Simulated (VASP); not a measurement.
Input of a VASP 6.6.1 run:

Contents of INCAR:

```
ALGO     = Normal         # electronic algorithm
EDIFF    = 1E-6           # SCF threshold, eV
ENCUT    = 520            # plane-wave cutoff, eV
GGA      = PE             # functional
GGA_COMPAT= F            
ISIF     = 2              # what is computed and relaxed
ISMEAR   = -1             # smearing method
ISYM     = 0            
LASPH    = T              # aspherical terms in the spheres
LCHARG   = T              # write CHGCAR
LELF     = T              # ELF
LREAL    = F              # projectors in reciprocal space
LVHAR    = T            
LWAVE    = F              # write WAVECAR
NBANDS   = 78             # bands
NELM     = 120            # most SCF steps
PREC     = Accurate       # precision mode
SIGMA    = 0.2482         # smearing width, eV
```

KPOINTS

```
Automatic mesh
0
Gamma
  1 1 1
  0.25 0.25 0.25
```

File POSCAR:

```
Ti5Si5N9
1.0
    5.9143680000     -0.2051940000     -0.0468620000
   -0.2051940000      6.3478560000     -0.1856430000
   -0.0468620000     -0.1856430000      5.7914060000
Ti N Si
5 9 5
Direct
    0.5981982732     -0.0273034713      0.7978582522
    0.8532310224      0.3343697641     -0.0076909617
    0.6806309460      0.7681504089      0.2738686381
    0.3858581776      0.3960802119      0.8219020743
    0.8075444706      0.4954736981      0.6146119565
    0.2067135025      1.0495440501      0.3929107222
   -0.0197489974      0.5722713703      0.2090928691
    0.5633286913      0.2797332905      0.5819340306
    0.9123213577     -0.1982501697      0.6506122084
    0.5362252217      0.2103721149      0.0465877711
    0.4013783141      0.7347624729      0.6835859721
    0.1575991943      0.1530785373      0.8566393674
    0.3998036475      0.6521845958      1.1554251426
    0.8322019312      0.9422469982      1.0491665075
    0.1325869647      0.9955514210      0.1139499532
    0.0451238568      0.0401187887      0.6325158979
    0.2232258053      0.5116989696      0.3364133234
    1.1445053157      0.6648125579      0.9138548749
    0.5339054747      0.1273442496      0.3185348164
```

Potentials or basis: VASP PAW PBE potentials, release 64 (Ti_sv, N, Si).

Run with:

```console
$ cat potpaw_PBE.64/Ti_sv/POTCAR potpaw_PBE.64/N/POTCAR potpaw_PBE.64/Si/POTCAR > POTCAR
$ mpirun -np 1 vasp_std > vasp.out
```

(1) Estimate the band gap on the k mesh.

(2) What does it give for the pressure?

(3) What does it give for the largest force?

Results:

(1) zero (an odd number of electrons rules out a gap without spin polarisation).

(2) 8.4 GPa.

(3) 6.081 eV/Å.

Caveat: the k points lie up to 1.09 Å⁻¹ apart, too coarse for converged energies and pressures of a metal; the atoms stand as in a frame of molecular dynamics; an odd number of electrons without spin polarisation forces a metal; a magnetic or distorted state may lie lower.

Cost: the PBE single point behind this (19 atoms in its input) took 86 s of wall time on one MPI rank of Intel Xeon 8481C. The host was shared with other jobs.
